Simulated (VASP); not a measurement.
# ZnSe (Stilleite) (P1) in VASP: a series of runs

Runs on ZnSe (Stilleite). Level: PBEsol. Tasks: single point.

Everything below comes from runs of VASP 6.6.1. Logs are shortened: lines on timing, memory, paths and dates and some standing lists are left out, and cuts for length are marked.

### 1 The cell of the first run

The typed cell holds 16 atoms: a = 8.011 Å, b = 8.011 Å, c = 8.011 Å, α = 60.00°, β = 60.00°, γ = 60.00°.

### 2 Single point, PBEsol

INCAR

```
SYSTEM = ZnSe
  PREC = Accurate
  ENCUT = 520
  EDIFF = 1E-7
  ISMEAR = -1
  SIGMA = 0.112
  LREAL = Auto
  LASPH = .TRUE.
  NELM = 60
  ALGO = Normal
  ISIF = 2
  LWAVE = .FALSE.
  LCHARG = .FALSE.
  GGA = PS
  NBANDS = 86
```

KPOINTS

```
Automatic mesh
0
G
  2 2 2
  0 0 0
```

POSCAR

```
ZnSe
1.0
    0.0000000000      5.6648493576      5.6648493576
    5.6648493576      0.0000000000      5.6648493576
    5.6648493576      5.6648493576      0.0000000000
Zn Se
8 8
Direct
    0.0013469908      0.0059926571     -0.0090545214
   -0.0077632250     -0.0073300272      0.5038694447
    0.0073828971      0.4850478497      0.0006692146
    0.0042522755      0.5026909491      0.5031177919
    0.5133830251     -0.0090901799     -0.0062574480
    0.5089701981     -0.0026276956      0.4981602020
    0.5015249869      0.4888376239      0.0178318069
    0.4857792902      0.5104133080      0.4982542909
    0.1312910464      0.1271214739      0.1249713726
    0.1153035074      0.1240331306      0.6319504322
    0.1295337181      0.6253626136      0.1178001316
    0.1147201733      0.6317453959      0.6318707302
    0.6229734945      0.1237951719      0.1177665915
    0.6210867718      0.1285942404      0.6132163065
    0.6321025104      0.6296593739      0.1357339713
    0.6206725507      0.6312684194      0.6212337307
```

Potentials or basis: VASP PAW PBE potentials, release 64 (Zn, Se).

On the command line:

```sh
cat potpaw_PBE.64/Zn/POTCAR potpaw_PBE.64/Se/POTCAR > POTCAR
mpirun -np 1 vasp_std > vasp.out
```

OUTCAR:

```text
SYSTEM = ZnSe
   PREC = Accurate
   ENCUT = 520
   EDIFF = 1E-7
   ISMEAR = -1
   LREAL = Auto
   LASPH = .TRUE.
   NELM = 60
   ISIF = 2
   GGA = PS

 ion  position               nearest neighbor table
   1  0.001  0.006  0.991-  10 2.35  13 2.48  11 2.49   9 2.52
   2  0.992  0.993  0.504-  12 2.36  14 2.43   9 2.48  10 2.50
   3  0.007  0.485  0.001-   9 2.34  12 2.42  15 2.46  11 2.48
   4  0.004  0.503  0.503-  12 2.41  10 2.48  16 2.51  11 2.52
   5  0.513  0.991  0.994-  15 2.37  13 2.40  14 2.49   9 2.50
   6  0.509  0.997  0.498-  14 2.35  16 2.40  13 2.49  10 2.58
[... 8 lines left out ...]
  15  0.632  0.630  0.136-   5 2.37   8 2.38   3 2.46   7 2.55
  16  0.621  0.631  0.621-   6 2.40   8 2.48   4 2.51   7 2.60

  LATTYP: Found a face centered cubic cell.
 ALAT       =    11.3296987152

  Lattice vectors:

 A1 = (   0.0000000000,   5.6648493576,   5.6648493576)
 A2 = (   5.6648493576,   0.0000000000,   5.6648493576)
 A3 = (   5.6648493576,   5.6648493576,   0.0000000000)

Analysis of symmetry for initial positions (statically):
=====================================================================
 Subroutine PRICEL returns:
 Original cell was already a primitive cell.

 Routine SETGRP: Setting up the symmetry group for a
 face centered cubic supercell.

 Subroutine GETGRP returns: Found  1 space group operations
 (whereof  1 operations were pure point group operations)
 out of a pool of 48 trial point group operations.

The static configuration has the point symmetry C_1 .

Analysis of symmetry for dynamics (positions and initial velocities):
=====================================================================
 Subroutine PRICEL returns:
 Original cell was already a primitive cell.

 Routine SETGRP: Setting up the symmetry group for a
 face centered cubic supercell.

 Subroutine GETGRP returns: Found  1 space group operations
 (whereof  1 operations were pure point group operations)
 out of a pool of 48 trial point group operations.

The dynamic configuration has the point symmetry C_1 .

 Subroutine INISYM returns: Found  1 space group operations
 (whereof  1 operations are pure point group operations),
 and found     1 'primitive' translations

----------------------------------------------------------------------------------------

                                     Primitive cell

  volume of cell :     363.5759

  direct lattice vectors                    reciprocal lattice vectors
     0.000000000  5.664849358  5.664849358    -0.088263600  0.088263600  0.088263600
     5.664849358  0.000000000  5.664849358     0.088263600 -0.088263600  0.088263600
     5.664849358  5.664849358  0.000000000     0.088263600  0.088263600 -0.088263600

  length of vectors
     8.011306790  8.011306790  8.011306790     0.152877040  0.152877040  0.152877040

  position of ions in fractional coordinates (direct lattice)
     0.001346991  0.005992657  0.990945479
     0.992236775  0.992669973  0.503869445
     0.007382897  0.485047850  0.000669215
     0.004252276  0.502690949  0.503117792
     0.513383025  0.990909820  0.993742552
     0.508970198  0.997372304  0.498160202
[... 8 lines left out ...]
     0.632102510  0.629659374  0.135733971
     0.620672551  0.631268419  0.621233731

  ion indices of the primitive-cell ions
   primitive index   ion index
                 1           1
                 2           2
                 3           3
                 4           4
                 5           5
                 6           6
[... 8 lines left out ...]
                15          15
                16          16

----------------------------------------------------------------------------------------

 KPOINTS: Automatic mesh

Automatic generation of k-mesh.
 Grid dimensions read from file:
 generate k-points for:    2    2    2

 Generating k-lattice:

  Cartesian coordinates                     Fractional coordinates (reciprocal lattice)
    -0.044131800  0.044131800  0.044131800     0.500000000  0.000000000  0.000000000
     0.044131800 -0.044131800  0.044131800     0.000000000  0.500000000  0.000000000
     0.044131800  0.044131800 -0.044131800     0.000000000  0.000000000  0.500000000

  Length of vectors
     0.076438520  0.076438520  0.076438520

  Shift w.r.t. Gamma in fractional coordinates (k-lattice)
     0.000000000  0.000000000  0.000000000

 Subroutine IBZKPT returns following result:
 ===========================================

 Found      8 irreducible k-points:

 Following reciprocal coordinates:
            Coordinates               Weight
  0.000000  0.000000  0.000000      1.000000
  0.500000  0.000000  0.000000      1.000000
  0.000000  0.500000  0.000000      1.000000
  0.000000  0.000000  0.500000      1.000000
  0.500000  0.500000  0.500000      1.000000
  0.500000  0.500000  0.000000      1.000000
  0.000000  0.500000  0.500000      1.000000
  0.500000  0.000000  0.500000      1.000000
   k-points           NKPTS =      8   k-points in BZ     NKDIM =      8   number of bands    NBANDS=     86
   number of dos      NEDOS =    301   number of ions     NIONS =     16
   total plane-waves  NPLWV = 216000
   dimension x,y,z NGX =    60 NGY =   60 NGZ =   60
   dimension x,y,z NGXF=   120 NGYF=  120 NGZF=  120
   ions per type =               8   8
   NGX,Y,Z   is equivalent  to a cutoff of  12.45, 12.45, 12.45 a.u.
   NGXF,Y,Z  is equivalent  to a cutoff of  24.90, 24.90, 24.90 a.u.
 SYSTEM =  ZnSe
   PREC   = accura    normal or accurate (medium, high low for compatibility)
   ISTART =      0    job   : 0-new  1-cont  2-samecut
   ICHARG =      2    charge: 1-file 2-atom 10-const
   ISPIN  =      1    spin polarized calculation?
   LNONCOLLINEAR =      F non collinear calculations
   LSORBIT =      F    spin-orbit coupling
   LASPH  =      T    aspherical Exc in radial PAW
   ENCUT  =  520.0 eV  38.22 Ry    6.18 a.u.  14.90 14.90 14.90*2*pi/ulx,y,z
   NELM   =     60;   NELMIN=  2; NELMDL= -5     # of ELM steps
   EDIFF  = 0.1E-06   stopping-criterion for ELM
   LREAL  =      T    real-space projection
   EDIFFG = 0.1E-05   stopping-criterion for IOM
   NSW    =      0    number of steps for IOM
   IBRION =     -1    ionic relax: 0-MD 1-quasi-New 2-CG
   NFREE  =      0    steps in history (QN), initial steepest desc. (CG)
   ISIF   =      2    stress and relaxation
   ISYM   =      2    0-nonsym 1-usesym 2-fastsym
   POTIM  = 0.5000    time-step for ionic-motion
   TEBEG  =    0.0;   TEEND  =   0.0 temperature during run
   PSTRESS=    0.0 pullay stress
   NELECT =     144.0000    total number of electrons
   NUPDOWN=      -1.0000    fix difference up-down
   EMIN   =  10.00;   EMAX   =-10.00  energy-range for DOS
   EFERMI =   0.00;   METHOD = LEGACY
   ISMEAR =    -1;   SIGMA  =   0.11  broadening in eV -4-tet -1-fermi 0-gaus
   EFERMI_NEDOS =   21; number of points for ismear=-14 and -15
   IALGO  =     38    algorithm
   IMIX   =      4    mixing-type and parameters
     AMIX     =   0.40;   BMIX     =  1.00
     AMIX_MAG =   1.60;   BMIX_MAG =  1.00
  volume/ion in A,a.u.               =      22.72       153.35
  Fermi-wavevector in a.u.,A,eV,Ry     =   1.202257  2.271936 19.666157  1.445422
  Thomas-Fermi vector in A             =   2.338043
   LORBIT       =      0    0 simple, 1 ext, 2 COOP (PROOUT), +10 PAW based schemes
   GGA     = PS    functional components
   LHFCALC =     F    Hartree Fock is set to
   AEXX    =    0.0000 exact exchange contribution
   IVDW    =     0    specifies the selected vdW correction
   LEPSILON=     F    determine dielectric tensor
   LRPA    =     F    only Hartree local field effects (RPA)
 non-spin polarized calculation
  energy-cutoff  :      520.00
  volume of cell :      363.58
 maximum number of plane-waves:      9841
 NGX is ok and might be reduce to    60
   NGX = 29   NGY = 29   NGZ = 29

 number of electron     144.0000011 magnetization

 Free energy of the ion-electron system (eV)
  ---------------------------------------------------
  ext. energy  EPLUGINS =         0.00000000
  ---------------------------------------------------
  free energy    TOTEN  =       -53.21176522 eV

  energy without entropy =      -53.20766396  energy(sigma->0) =      -53.20971459

 E-fermi :   2.1835     XC(G=0):  -9.5200

 val. band max:        1.5898411619   @ k =   0.0000   0.0000   0.0000
 cond. band min:       2.6790179487   @ k =   0.0000   0.0000   0.0000
 fundamental gap:      1.0891767868
 Fermi energy:         2.1835238397

 k-point     1 :       0.0000    0.0000    0.0000
  band No.  band energies     occupation
      1     -11.8219      2.00000
      2     -11.2035      2.00000
      3     -11.0140      2.00000
      4     -10.9732      2.00000
      5     -10.8729      2.00000
      6     -10.7302      2.00000
[... 76 lines left out ...]
     83       4.9679      0.00000
     84       7.2002      0.00000

 k-point     2 :       0.5000    0.0000    0.0000
  band No.  band energies     occupation
      1     -11.5085      2.00000
      2     -11.4557      2.00000
      3     -10.9955      2.00000
      4     -10.9701      2.00000
      5     -10.9168      2.00000
      6     -10.7487      2.00000
[... 76 lines left out ...]
     83       6.9449      0.00000
     84       7.0527      0.00000

 k-point     3 :       0.0000    0.5000    0.0000
  band No.  band energies     occupation
      1     -11.5192      2.00000
      2     -11.4205      2.00000
      3     -11.0770      2.00000
      4     -10.9312      2.00000
      5     -10.8644      2.00000
      6     -10.7436      2.00000
[... 76 lines left out ...]
     83       6.9528      0.00000
     84       7.0920      0.00000

 k-point     4 :       0.0000    0.0000    0.5000
  band No.  band energies     occupation
      1     -11.5211      2.00000
      2     -11.4310      2.00000
      3     -11.0641      2.00000
      4     -10.9373      2.00000
      5     -10.8663      2.00000
      6     -10.7681      2.00000
[... 76 lines left out ...]
     83       6.9470      0.00000
     84       7.0746      0.00000

 k-point     5 :       0.5000    0.5000    0.5000
  band No.  band energies     occupation
      1     -11.5981      2.00000
      2     -11.2823      2.00000
      3     -11.1044      2.00000
      4     -10.9692      2.00000
      5     -10.8733      2.00000
      6     -10.7946      2.00000
[... 76 lines left out ...]
     83       7.0342      0.00000
     84       7.0548      0.00000

 k-point     6 :       0.5000    0.5000    0.0000
  band No.  band energies     occupation
      1     -11.4620      2.00000
      2     -11.2845      2.00000
      3     -11.1658      2.00000
      4     -10.9995      2.00000
      5     -10.9556      2.00000
      6     -10.8213      2.00000
[... 76 lines left out ...]
     83       7.0453      0.00000
     84       7.1786      0.00000

 k-point     7 :       0.0000    0.5000    0.5000
  band No.  band energies     occupation
      1     -11.4415      2.00000
      2     -11.3261      2.00000
      3     -11.1371      2.00000
      4     -11.0329      2.00000
      5     -10.8899      2.00000
      6     -10.8771      2.00000
[... 76 lines left out ...]
     83       7.0312      0.00000
     84       7.0475      0.00000

 k-point     8 :       0.5000    0.0000    0.5000
  band No.  band energies     occupation
      1     -11.4710      2.00000
      2     -11.2646      2.00000
      3     -11.1775      2.00000
      4     -10.9927      2.00000
      5     -10.9598      2.00000
      6     -10.8004      2.00000
[... 76 lines left out ...]
     83       7.0220      0.00000
     84       7.1657      0.00000
 [bands above 84 left out]

------------------------ aborting loop because EDIFF is reached ----------------------------------------

  FORCE on cell =-STRESS in cart. coord.  units (eV):
  Direction    XX          YY          ZZ          XY          YZ          ZX
  --------------------------------------------------------------------------------------
  -------------------------------------------------------------------------------------
  Total       -0.0656808     -0.2455159     -0.0924996     -0.5655076     -1.3799728      1.2358134
  in kB       -0.2894371     -1.0819197     -0.4076198     -2.4920340     -6.0811544      5.4458842
  external PRESSURE =      -0.5929922 kB  Pullay stress =       0.0000000 kB

 VOLUME and BASIS-vectors are now :
 -----------------------------------------------------------------------------
  energy-cutoff  :      520.00
  volume of cell :      363.58
      direct lattice vectors                 reciprocal lattice vectors
     0.000000000  5.664849358  5.664849358    -0.088263600  0.088263600  0.088263600
     5.664849358  0.000000000  5.664849358     0.088263600 -0.088263600  0.088263600
     5.664849358  5.664849358  0.000000000     0.088263600  0.088263600 -0.088263600

 POSITION                                       TOTAL-FORCE (eV/Angst)
 -----------------------------------------------------------------------------------
      5.64750      5.62119      0.04158         0.299360      0.468710     -0.264488
      8.47767      8.47522     11.24420         0.362786     -0.214297      0.616799
      2.75151      0.04561      2.78955         0.594157      0.000435      0.281475
      5.69776      2.87418      2.87176        -0.299070     -0.493465     -0.308701
     11.24276      8.53764      8.52159         0.152343     -0.604686      0.066709
      8.47197      5.70524      8.53320        -0.130404     -0.656031     -0.479271
[... 8 lines left out ...]
      4.33584      4.34968      7.14769        -0.873687     -0.385692     -0.410988
      7.09524      7.03521      7.09206        -0.032244      0.601791     -0.302117
 -----------------------------------------------------------------------------------
    total drift:                               -0.006687      0.011298     -0.011186

  FREE ENERGIE OF THE ION-ELECTRON SYSTEM (eV)
  ---------------------------------------------------
  free  energy   TOTEN  =       -53.2117652194 eV

  energy  without entropy=      -53.2076639593  energy(sigma->0) =      -53.20971459
```

It took 10 min on 1 thread of Intel Xeon 6975P-C, shared host; peak memory 0.55 GiB.

What came out:

- Free energy: -53.2118 eV
- Pressure: -0.1 GPa
- Largest force: 1.040 eV/Å
- Band gap on the k mesh: 1.09 eV

Forces in eV/Å, atoms in the order of the input:
```
Zn   0.299  0.469 -0.264
Zn   0.363 -0.214  0.617
Zn   0.594  0.000  0.281
Zn  -0.299 -0.493 -0.309
Zn   0.152 -0.605  0.067
Zn  -0.130 -0.656 -0.479
Zn   0.066 -0.405  0.561
Zn   0.162  0.516  0.005
Se  -0.572  0.211 -0.597
Se  -0.523 -0.301  0.661
Se   0.364  0.225 -0.097
Se  -0.410  0.183 -0.136
Se   0.212  0.531  0.173
Se   0.627  0.323  0.231
Se  -0.874 -0.386 -0.411
Se  -0.032  0.602 -0.302
```

Stress tensor (GPa, compression positive):
```
-0.03 -0.25  0.54
-0.25 -0.11 -0.61
 0.54 -0.61 -0.04
```

Caveat: the k points lie up to 0.48 Å⁻¹ apart; the PAW data sets were made with another functional, which shifts forces and pressure a little. A hybrid or GW would open this gap; PBEsol tends to underestimate it.

### 3 Single point, PBEsol

INCAR

```
SYSTEM = ZnSe
  PREC = Accurate
  ENCUT = 520
  EDIFF = 1E-6
  ISMEAR = -1
  SIGMA = 0.112
  LREAL = Auto
  LASPH = .True.
  NELM = 80
  ALGO = Normal
  ISIF = 2
  LWAVE = .False.
  LCHARG = .False.
  GGA = PS
  NBANDS = 86
```

KPOINTS

```
Automatic mesh
0
Gamma
  2 2 2
  0 0 0
```

POSCAR

```
ZnSe
1.0
    0.0000000000      5.6648493576      5.6648493576
    5.6648493576      0.0000000000      5.6648493576
    5.6648493576      5.6648493576      0.0000000000
Zn Se
8 8
Direct
    0.0018719827      0.0082936892     -0.0123059760
   -0.0110636658     -0.0097347690      0.5052416789
    0.0103611758      0.4791697587      0.0011609311
    0.0057583173      0.5037761501      0.5041516234
    0.5186906685     -0.0124773839     -0.0092577043
    0.5121808749     -0.0037212817      0.4971901850
    0.5022427465      0.4846992968      0.0249017213
    0.4799128500      0.5146613468      0.4979239203
    0.1340802645      0.1273339244      0.1250710222
    0.1116100288      0.1238373619      0.6341683200
    0.1313560084      0.6255345511      0.1150727864
    0.1105491003      0.6342643508      0.6347646289
    0.6223575028      0.1232046001      0.1149651931
    0.6193651902      0.1304086752      0.6085387770
    0.6351773495      0.6311963080      0.1398886272
    0.6189837150      0.6334727145      0.6200743000
```

Potentials or basis: VASP PAW PBE potentials, release 64 (Zn, Se).

On the command line:

```sh
cat potpaw_PBE.64/Zn/POTCAR potpaw_PBE.64/Se/POTCAR > POTCAR
mpirun -np 1 vasp_std > vasp.out
```

It took 9.3 min on 1 thread of Intel Xeon 6975P-C, shared host; peak memory 0.56 GiB.

The run converged. Its results:

- Free energy: -52.8752 eV
- Pressure: 0.2 GPa
- Largest force: 1.361 eV/Å
- Band gap on the k mesh: 1.04 eV, direct

Forces in eV/Å, atoms in the order of the input:
```
Zn   0.432  0.667 -0.403
Zn   0.506 -0.325  0.858
Zn   0.844 -0.068  0.419
Zn  -0.413 -0.658 -0.430
Zn   0.196 -0.839  0.097
Zn  -0.246 -0.892 -0.655
Zn   0.113 -0.536  0.699
Zn   0.220  0.684 -0.002
Se  -0.798  0.342 -0.840
Se  -0.704 -0.469  0.901
Se   0.467  0.313 -0.116
Se  -0.556  0.279 -0.217
Se   0.301  0.719  0.244
Se   0.887  0.469  0.352
Se  -1.170 -0.458 -0.523
Se  -0.078  0.770 -0.385
```

Stress tensor (GPa, compression positive):
```
 0.30 -0.34  0.75
-0.34  0.15 -0.90
 0.75 -0.90  0.28
```

Levels at points of the mesh, in eV from the valence-band top:
| k point | band 69 | band 70 | band 71 | band 72 | band 73 | band 74 | band 75 | band 76 |
| --- | --- | --- | --- | --- | --- | --- | --- | --- |
| (0.00, 0.00, 0.00) | -0.73 | -0.12 | -0.06 | 0.00 | 1.04 | 2.21 | 2.31 | 2.34 |
| (0.50, 0.00, 0.00) | -0.64 | -0.58 | -0.49 | -0.43 | 2.45 | 2.48 | 3.23 | 3.35 |
| (0.00, 0.50, 0.00) | -0.64 | -0.53 | -0.48 | -0.42 | 2.56 | 2.58 | 3.37 | 3.45 |
| (0.00, 0.00, 0.50) | -0.65 | -0.63 | -0.46 | -0.42 | 2.48 | 2.50 | 3.26 | 3.30 |
| (0.50, 0.50, 0.50) | -0.82 | -0.66 | -0.44 | -0.29 | 2.31 | 2.77 | 3.20 | 3.30 |
| (0.50, 0.50, 0.00) | -1.10 | -1.01 | -0.84 | -0.75 | 3.51 | 3.61 | 3.65 | 3.80 |
| (0.00, 0.50, 0.50) | -1.04 | -0.94 | -0.92 | -0.80 | 3.51 | 3.59 | 3.75 | 3.78 |
| (0.50, 0.00, 0.50) | -1.13 | -0.97 | -0.90 | -0.71 | 3.44 | 3.54 | 3.72 | 3.78 |

Caveat: the k points lie up to 0.48 Å⁻¹ apart; the PAW data sets were made with another functional, which shifts forces and pressure a little.
